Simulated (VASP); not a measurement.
# Au in VASP: single point with r2SCAN

Aim: the single point of Au with r2SCAN.

All numbers are computed with VASP 6.6.1; they aren't measurements. Logs are shortened: lines on timing, memory, paths and dates and some standing lists are left out, and cuts for length are marked.

**1. The cell of the first run**

The cell holds a slab with vacuum, 10 atoms: a = 2.890 Å, b = 4.865 Å, c = 26.681 Å, α = 90.00°, β = 90.00°, γ = 90.00°.

**2. Single point, r2SCAN**

Contents of POSCAR:

```
Au
1.0
    2.8902925737      0.0000000000      0.0000000000
    0.0000000000      4.8647156942      0.0000000000
    0.0000000000      0.0000000000     26.6809783681
Au
10
Direct
    0.0000000000      0.7500000000      0.2810991372
    0.0000000000      0.2500000000      0.3436422409
    0.5000000000      0.7500000000      0.3749137927
    0.5000000000      0.2500000000      0.4374568964
    0.0000000000      0.7500000000      0.4687284482
    0.0000000000      0.2500000000      0.5312715518
    0.5000000000      0.7500000000      0.5625431036
    0.5000000000      0.2500000000      0.6250862073
    0.0000000000      0.7500000000      0.6563577591
    0.0000000000      0.2500000000      0.7189008628
```

Contents of INCAR.step1:

```
SYSTEM = Au
PREC = Accurate ; ENCUT = 520
ISMEAR = 0 ; SIGMA = 0.1
LREAL = .FALSE. ; LASPH = .TRUE.
NELM = 80 ; LDIPOL = .TRUE.
IDIPOL = 3 ; DIPOL = 0.5 0.5 0.500
NBANDS = 66 ; GGA = PE
ALGO = Normal ; EDIFF = 1E-4
LWAVE = .TRUE. ; LCHARG = .FALSE.
KPAR = 4
```

Contents of INCAR.step2:

```
SYSTEM = Au
PREC = Accurate ; ENCUT = 520
EDIFF = 1E-6 ; ISMEAR = 0
SIGMA = 0.1 ; LREAL = .FALSE.
LASPH = .TRUE. ; NELM = 80
ALGO = Normal ; ISIF = 2
LWAVE = .FALSE. ; LCHARG = .FALSE.
LDIPOL = .TRUE. ; IDIPOL = 3
DIPOL = 0.5 0.5 0.500 ; METAGGA = R2SCAN
LMIXTAU = .TRUE. ; NBANDS = 66
ISTART = 1 ; KPAR = 4
```

Contents of KPOINTS:

```
Automatic mesh
0
G
  12 7 1
  0 0 0
```

Potentials or basis: VASP PAW PBE potentials, release 64 (Au).

The run is started by

```console
$ cat potpaw_PBE.64/Au/POTCAR > POTCAR
$ cp INCAR.step1 INCAR
$ mpirun -np 4 vasp_std > vasp.out
$ cp INCAR.step2 INCAR
$ mpirun -np 4 vasp_std > vasp.out
```

OUTCAR:

```text
SYSTEM = Au
   PREC = Accurate
   ENCUT = 520
   EDIFF = 1E-6
   ISMEAR = 0
   LREAL = .FALSE.
   LASPH = .TRUE.
   NELM = 80
   ISIF = 2
   METAGGA = R2SCAN
   ISTART = 1

 ion  position               nearest neighbor table
   1  0.000  0.750  0.281-   3 2.89   3 2.89   2 2.95   2 2.95
   2  0.000  0.250  0.344-   4 2.89   4 2.89   3 2.95   3 2.95   3 2.95   3 2.95   1 2.95   1 2.95

   3  0.500  0.750  0.375-   1 2.89   5 2.89   1 2.89   5 2.89   2 2.95   2 2.95   2 2.95   2 2.95
                             4 2.95   4 2.95
   4  0.500  0.250  0.437-   6 2.89   6 2.89   2 2.89   2 2.89   5 2.95   5 2.95   5 2.95   5 2.95
                             3 2.95   3 2.95
   5  0.000  0.750  0.469-   7 2.89   7 2.89   3 2.89   3 2.89   6 2.95   6 2.95   4 2.95   4 2.95
                             4 2.95   4 2.95
   6  0.000  0.250  0.531-   4 2.89   4 2.89   8 2.89   8 2.89   5 2.95   5 2.95   7 2.95   7 2.95
                             7 2.95   7 2.95
   7  0.500  0.750  0.563-   5 2.89   5 2.89   9 2.89   9 2.89   6 2.95   6 2.95   6 2.95   6 2.95
                             8 2.95   8 2.95
   8  0.500  0.250  0.625-   6 2.89  10 2.89   6 2.89  10 2.89   9 2.95   9 2.95   9 2.95   9 2.95
                             7 2.95   7 2.95
   9  0.000  0.750  0.656-   7 2.89   7 2.89   8 2.95   8 2.95   8 2.95   8 2.95  10 2.95  10 2.95

  10  0.000  0.250  0.719-   8 2.89   8 2.89   9 2.95   9 2.95

  LATTYP: Found a simple orthorhombic cell.
 ALAT       =     2.8902925737
 B/A-ratio  =     1.6831222342
 C/A-ratio  =     9.2312379068

  Lattice vectors:

 A1 = (   2.8902925737,   0.0000000000,   0.0000000000)
 A2 = (   0.0000000000,   4.8647156942,   0.0000000000)
 A3 = (   0.0000000000,   0.0000000000,  26.6809783681)

Analysis of symmetry for initial positions (statically):
=====================================================================
 Subroutine PRICEL returns:
 Original cell was already a primitive cell.

 Routine SETGRP: Setting up the symmetry group for a
 simple orthorhombic supercell.

 Subroutine GETGRP returns: Found  8 space group operations
 (whereof  4 operations were pure point group operations)
 out of a pool of  8 trial point group operations.

The static configuration has the point symmetry C_2h.
 The point group associated with its full space group is D_2h.

Analysis of symmetry for dynamics (positions and initial velocities):
=====================================================================
 Subroutine PRICEL returns:
 Original cell was already a primitive cell.

 Routine SETGRP: Setting up the symmetry group for a
 simple orthorhombic supercell.

[... 140 lines left out ...]
     AMIX     =   0.40;   BMIX     =  1.00
     AMIX_MAG =   1.60;   BMIX_MAG =  1.00
  volume/ion in A,a.u.               =      37.51       253.16
  Fermi-wavevector in a.u.,A,eV,Ry     =   1.087607  2.055279 16.094186  1.182889
  Thomas-Fermi vector in A             =   2.223770
   LORBIT       =      0    0 simple, 1 ext, 2 COOP (PROOUT), +10 PAW based schemes
   METAGGA = R2SCAN    functional components
   LHFCALC =     F    Hartree Fock is set to
   AEXX    =    0.0000 exact exchange contribution
   IVDW    =     0    specifies the selected vdW correction
   LEPSILON=     F    determine dielectric tensor
   LRPA    =     F    only Hartree local field effects (RPA)
 non-spin polarized calculation
 Gauss-broadening in eV      SIGMA  =   0.10
  energy-cutoff  :      520.00
  volume of cell :      375.15
 maximum number of plane-waves:     10162
 NGX is ok and might be reduce to    24

 dipolmoment           0.000000      0.000000      0.000000 electrons x Angstroem

 number of electron     109.9999993 magnetization

 dipolmoment           0.000000      0.000000     -0.000000 electrons x Angstroem

 Free energy of the ion-electron system (eV)
  ---------------------------------------------------
  ext. energy  EPLUGINS =         0.00000000
  ---------------------------------------------------
  free energy    TOTEN  =      -503.64992616 eV

  energy without entropy =     -503.63560497  energy(sigma->0) =     -503.64276557

 E-fermi :   1.4163     XC(G=0):  -6.9589

 val. band max:        1.3644062090   @ k =   0.5000   0.0000   0.0000
 cond. band min:       1.4171014725   @ k =   0.5000   0.1429   0.0000
 fundamental gap:      0.0526952636
 Fermi energy:         1.4163067576

 k-point     1 :       0.0000    0.0000    0.0000
  band No.  band energies     occupation
      1      -7.9761      2.00000
      2      -7.1027      2.00000
      3      -6.0686      2.00000
      4      -5.6948      2.00000
      5      -5.4666      2.00000
      6      -5.3251      2.00000
[... 1645 lines left out ...]
     65       7.7556      0.00000
     66       8.1246      0.00000

 [... further k-points ...]

------------------------ aborting loop because EDIFF is reached ----------------------------------------

 vacuum level on the upper side and lower side of the slab       (xc-potential included)        -0.089        -0.089

  FORCE on cell =-STRESS in cart. coord.  units (eV):
  Direction    XX          YY          ZZ          XY          YZ          ZX
  --------------------------------------------------------------------------------------
  -------------------------------------------------------------------------------------
  Total       -6.1145041     -3.8525099     -1.9938907      0.0000000      0.0000000      0.0000000
  in kB      -26.1138438    -16.4533117     -8.5155147      0.0000000      0.0000000      0.0000000
  external PRESSURE =     -17.0275567 kB  Pullay stress =       0.0000000 kB

 VOLUME and BASIS-vectors are now :
 -----------------------------------------------------------------------------
  energy-cutoff  :      520.00
  volume of cell :      375.15
      direct lattice vectors                 reciprocal lattice vectors
     2.890292574  0.000000000  0.000000000     0.345985735  0.000000000  0.000000000
     0.000000000  4.864715694  0.000000000     0.000000000  0.205561859  0.000000000
     0.000000000  0.000000000 26.680978368     0.000000000  0.000000000  0.037479885

 POSITION                                       TOTAL-FORCE (eV/Angst)
 -----------------------------------------------------------------------------------
      0.00000      3.64854      7.50000        -0.000000      0.000000      0.555559
      0.00000      1.21618      9.16871        -0.000000      0.000000     -0.351588
      1.44515      3.64854     10.00307        -0.000000      0.000000     -0.273112
      1.44515      1.21618     11.67178        -0.000000      0.000000      0.053888
      0.00000      3.64854     12.50613        -0.000000      0.000000     -0.016724
      0.00000      1.21618     14.17484        -0.000000      0.000000      0.016724
      1.44515      3.64854     15.00920        -0.000000      0.000000     -0.053888
      1.44515      1.21618     16.67791        -0.000000     -0.000000      0.273112
      0.00000      3.64854     17.51227        -0.000000      0.000000      0.351588
      0.00000      1.21618     19.18098         0.000000      0.000000     -0.555559
 -----------------------------------------------------------------------------------
    total drift:                                0.000000      0.000000     -0.000000

  FREE ENERGIE OF THE ION-ELECTRON SYSTEM (eV)
  ---------------------------------------------------
  free  energy   TOTEN  =      -503.6499261598 eV

  energy  without entropy=     -503.6356049743  energy(sigma->0) =     -503.64276557

 vacuum level on the upper side and lower side of the slab         6.279         6.279
```

It took 32 min on 4 MPI ranks of Oxide Virtual Turin-like, shared host; peak memory 0.75 GiB.

Results:

```yaml
Free_energy: -503.6499 eV
Largest_force: 0.556 eV/Å
Band_gap_on_the_k_mesh: zero (bands 55 and 56 overlap by 3.37 eV)
```

Forces on the atoms (eV/Å):
```
Au   0.000  0.000  0.556
Au   0.000  0.000 -0.352
Au   0.000  0.000 -0.273
Au   0.000  0.000  0.054
Au   0.000  0.000 -0.017
Au   0.000  0.000  0.017
Au   0.000  0.000 -0.054
Au   0.000  0.000  0.273
Au   0.000  0.000  0.352
Au   0.000  0.000 -0.556
```

Caveat: the PAW data sets were made with another functional, which shifts forces and pressure a little; spin-orbit coupling is left out, which moves the levels of the heavy elements.

The gap in the log of VASP goes by the Fermi energy; the results here count the filled bands.